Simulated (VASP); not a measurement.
Wanted: the native input for a VASP 6.6.1 run.

```yaml
Task: single point
Functional: r2SCAN
Potentials_or_basis: VASP PAW PBE potentials, release 64 (Ni)
Cutoff: 520 eV
k_mesh: 15 × 15 × 15
Occupations: fermi-dirac, width 0.01 eV
Spin: no spin polarisation
Dipole_correction: no
Further_INCAR_settings: ALGO = Normal; EDIFF = 1e-06; NBANDS = 11
```

The system is Ni.

```
CELL_PARAMETERS angstrom
0.00000 1.73306 1.73306
1.73306 0.00000 1.73306
1.73306 1.73306 0.00000
ATOMIC_POSITIONS crystal
Ni 0.00000 0.00000 0.00000
```

These files were run (other wordings do the same):

POSCAR

```
Ni
1.0
    0.0000000000      1.7330608651      1.7330608651
    1.7330608651      0.0000000000      1.7330608651
    1.7330608651      1.7330608651      0.0000000000
Ni
1
Direct
    0.0000000000      0.0000000000      0.0000000000
```

INCAR.step1

```
SYSTEM = Ni
PREC = Accurate ; ENCUT = 520
ISMEAR = -1 ; SIGMA = 0.01
LREAL = .FALSE. ; LASPH = .TRUE.
NELM = 100 ; NBANDS = 11
GGA = PE ; ALGO = Normal
EDIFF = 1E-4 ; LWAVE = .TRUE.
LCHARG = .FALSE.
```

INCAR.step2

```
SYSTEM = Ni
PREC = Accurate ; ENCUT = 520
EDIFF = 1E-6 ; ISMEAR = -1
SIGMA = 0.01 ; LREAL = .FALSE.
LASPH = .TRUE. ; NELM = 100
ALGO = Normal ; ISIF = 2
LWAVE = .FALSE. ; LCHARG = .FALSE.
METAGGA = R2SCAN ; LMIXTAU = .TRUE.
NBANDS = 11 ; ISTART = 1
```

KPOINTS

```
Automatic mesh
0
G
  15 15 15
  0 0 0
```

Potentials or basis: VASP PAW PBE potentials, release 64 (Ni).

Command:

```console
$ cat potpaw_PBE.64/Ni/POTCAR > POTCAR
$ cp INCAR.step1 INCAR
$ mpirun -np 1 vasp_std > vasp.out
$ cp INCAR.step2 INCAR
$ mpirun -np 1 vasp_std > vasp.out
```

It gave:

```yaml
Pressure: -0.1 GPa
Band_gap_on_the_k_mesh: zero (band 5 reaches 9.79 eV, above the bottom of band 6 at 8.68 eV)
```

Caveat: the PAW data sets were made with another functional, which shifts forces and pressure a little; the run has no spin polarisation.

Wall time 22 s on 1 thread of Intel(R) Xeon(R) 6975P-C (Granite Rapids), with other jobs on the host, peak memory 0.13 GiB.
